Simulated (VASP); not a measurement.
Set up this calculation in VASP 6.6.1, as the native input.

| Property | Result |
| --- | --- |
| Task | single point |
| Functional | PBEsol |
| Potentials or basis | VASP PAW PBE potentials, release 64 (Nb_sv, P) |
| Cutoff | 520 eV |
| k mesh | 10 × 10 × 4 |
| Occupations | gaussian, width 0.1 eV |
| Spin | no spin polarisation |
| Dipole correction | no |
| Further INCAR settings | ALGO = Normal; EDIFF = 1e-07; NBANDS = 46 |

The structure of NbP lies in POSCAR:

```
NbP
1.0
    3.4198575361      0.0000000000      0.0000000000
    0.0000000000      3.4198575361      0.0000000000
    0.0000000000      0.0000000000     11.0030957442
Nb P
4 4
Direct
    0.5000000000      0.5000000000      0.0013745989
    0.0000000000      0.5000000000      0.7513745989
    0.0000000000      0.0000000000      0.5013745989
    0.5000000000      0.0000000000      0.2513745989
    0.0000000000      0.0000000000      0.0812539761
    0.5000000000      0.0000000000      0.8312539761
    0.5000000000      0.5000000000      0.5812539761
    0.0000000000      0.5000000000      0.3312539761
```

This cell differs from its parent crystal: biaxial strain in the a-b plane: +3.0 %, then relaxed in part.

These files were run (other wordings do the same):

INCAR

```
  ALGO = Normal
  EDIFF = 1E-7
  ENCUT = 520
  GGA = PS
  ISIF = 2
  ISMEAR = 0
  LASPH = True
  LCHARG = True
  LELF = True
  LREAL = False
  LVHAR = True
  LWAVE = False
  NBANDS = 46
  NELM = 100
  PREC = Accurate
  SIGMA = 0.1
```

KPOINTS

```
k-points
0
Gamma
  10 10 4
```

Potentials or basis: VASP PAW PBE potentials, release 64 (Nb_sv, P).

Launch:

```sh
$ cat potpaw_PBE.64/Nb_sv/POTCAR potpaw_PBE.64/P/POTCAR > POTCAR
$ mpirun -np 1 vasp_std > vasp.out
```

Results of the run:

```
Pressure               : -7.5 GPa
Band gap on the k mesh : 0.01 eV
```

Caveat: the cell differs from its parent crystal (biaxial strain in the a-b plane: +3.0 %, then relaxed in part); the stress differs along the axes, from -11 to -0 GPa; the smearing spreads over this small gap; the PAW data sets were made with another functional, which shifts forces and pressure a little.

It took 4.3 min on 1 thread of Intel(R) Xeon(R) 6975P-C (Granite Rapids) (shared host), peak memory 0.42 GiB.
